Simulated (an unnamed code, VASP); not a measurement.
# Ge in VASP and in the unnamed code

File INCAR:

```
PREC = Accurate ; ENCUT = 410
EDIFF = 1E-6 ; ISMEAR = 0
SIGMA = 0.04 ; LREAL = False
LASPH = True ; NELM = 120
ALGO = Normal ; ISIF = 2
LWAVE = False ; LCHARG = False
LDIPOL = True ; IDIPOL = 3
DIPOL = 0.5 0.5 0.618 ; GGA = CA
NBANDS = 51 ; GGA_COMPAT = False
NELMDL = -8
```

File KPOINTS:

```
Automatic mesh
0
Gamma
  6 6 1
```

Contents of POSCAR:

```
Ge
1.0
    0.0000000000      6.8442335758      0.0000000000
   -5.9272801461     -3.4221167879      0.0000000000
    0.0000000000      0.0000000000     21.4421810847
Ge
6
Direct
    0.8164436109      0.4921528127      0.6064196232
    0.5328520907      0.7549850558      0.6064196232
    0.0792758539      0.0385765759      0.6064196232
    0.4761905185      0.0952381481      0.6006375217
    0.1428571852      0.4285714815      0.6063702841
    0.8095238519      0.7619048148      0.6835008246
```

Input for the unnamed code:

```yaml
crystal:
  lattice:
    - [0.0, 6.8442335758, 0.0]
    - [-5.9272801461, -3.4221167879, 0.0]
    - [0.0, 0.0, 21.4421810847]
  atoms:
    - { symbol: Ge, position: [0.8164436109, 0.4921528127, 0.6064196232] }
    - { symbol: Ge, position: [0.5328520907, 0.7549850558, 0.6064196232] }
    - { symbol: Ge, position: [0.0792758539, 0.0385765759, 0.6064196232] }
    - { symbol: Ge, position: [0.4761905185, 0.0952381481, 0.6006375217] }
    - { symbol: Ge, position: [0.1428571852, 0.4285714815, 0.6063702841] }
    - { symbol: Ge, position: [0.8095238519, 0.7619048148, 0.6835008246] }
basis:
  ecutwfc: 420
kpoints:
  mp_grid: { grid: [6, 6, 1] }
hamiltonian:
  xc: lda
  pseudopotentials: { kind: paw, paw: { folder: soft_1 } }
scf:
  occupations: { method: gaussian, width: 0.04 }
  n_extra_bands: 8
  max_iter: 160
output:
  forces: true
  eigenvalues: true
efield:
  axis: 3
  dipole_correction: true
```

Alike in both runs: task single point; functional LDA; k mesh 6 × 6 × 1; occupations gaussian, width 0.04 eV; no spin polarisation.

```csv
,VASP,unnamed code
version,VASP 6.6.1,unnamed code
potentials or method,"VASP PAW LDA potentials, release 64 (Ge_d), cutoff 410 eV","scalar-relativistic, plane waves, PAW"
valence electrons in the cell,84,84
```

|  | VASP | unnamed code | unnamed code less VASP |
| --- | --- | --- | --- |
| gap on the k mesh at the Fermi level (eV) | none | none | - |
| rms of the force components (eV/Å) | 0.385 | 0.386 | +0.0010 |

LDA's correlation is that of Perdew and Zunger in VASP and of Perdew and Wang (1992) in the unnamed code. Atom by atom the forces differ by 0.005 eV/Å (rms over components). A gap of «none» marks a metal or a gap that the smearing closes.

Run times:

- unnamed code: 9.8 s of wall time on 8 threads of an Intel Xeon at 2.5 GHz (Skylake/Cascade Lake), started by `dft run input.yaml --threads 8 --pin off --max-ram 24576MiB --backend cpu --events-out ev --progress --plain --runs-dir out`.

Each run was timed once on a shared host, so it is rough. A run may also have computed things that aren't shown. The unnamed code was a development build.
